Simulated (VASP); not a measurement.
Write the native input for VASP 6.6.1 that does the following.

- Task: single point
- Functional: PBEsol
- Potentials or basis: VASP PAW PBE potentials, release 64 (Hf_pv, N)
- Cutoff: 520 eV
- k mesh: 12 × 12 × 1
- Occupations: gaussian, width 0.1 eV
- Spin: no spin polarisation
- Dipole correction: yes
- Further INCAR settings: ALGO = Normal; EDIFF = 1e-06; NBANDS = 62; NELMDL = -8

The structure of Hf2N lies in POSCAR:

```
Hf2N
1.0
    3.1933492915      0.0000000000      0.0000000000
   -1.5966746458      2.7655216096      0.0000000000
    0.0000000000      0.0000000000     32.9303964905
Hf N
8 4
Direct
    0.6666666667      0.3333333333      0.2277531035
    0.0000000000      0.0000000000      0.3040965327
    0.6666666667      0.3333333333      0.3829624090
    0.3333333333      0.6666666667      0.4618282854
    0.6666666667      0.3333333333      0.5381717146
    0.3333333333      0.6666666667      0.6170375910
    0.0000000000      0.0000000000      0.6959034673
    0.3333333333      0.6666666667      0.7722468965
    0.3333333333      0.6666666667      0.3439635134
    0.0000000000      0.0000000000      0.4219613047
    0.0000000000      0.0000000000      0.5780386953
    0.6666666667      0.3333333333      0.6560364866
```

One way to write it, as run:

INCAR

```
  PREC = Accurate
  ENCUT = 520
  EDIFF = 1E-6
  ISMEAR = 0
  SIGMA = 0.1
  LREAL = False
  LASPH = True
  NELM = 120
  ALGO = Normal
  ISIF = 2
  LWAVE = False
  LCHARG = False
  LDIPOL = True
  IDIPOL = 3
  DIPOL = 0.5 0.5 0.500
  GGA = PS
  NBANDS = 62
  GGA_COMPAT = False
  NELMDL = -8
```

KPOINTS

```
Automatic mesh
0
Gamma
  12 12 1
```

Potentials or basis: VASP PAW PBE potentials, release 64 (Hf_pv, N).

Run with:

```console
$ cat potpaw_PBE.64/Hf_pv/POTCAR potpaw_PBE.64/N/POTCAR > POTCAR
$ mpirun -np 1 vasp_std > vasp.out
```

It gave:

| Item | Value |
| --- | --- |
| Largest force | 0.516 eV/Å |
| Band gap on the k mesh | zero (bands 50 and 51 overlap by 0.86 eV) |

Caveat: the PAW data sets were made with another functional, which shifts forces and pressure a little; spin-orbit coupling is left out, which moves the levels of the heavy elements.

Run time: 36 min on 1 thread of Oxide Virtual Turin-like Processor, on a shared host, peak memory 0.5 GiB.
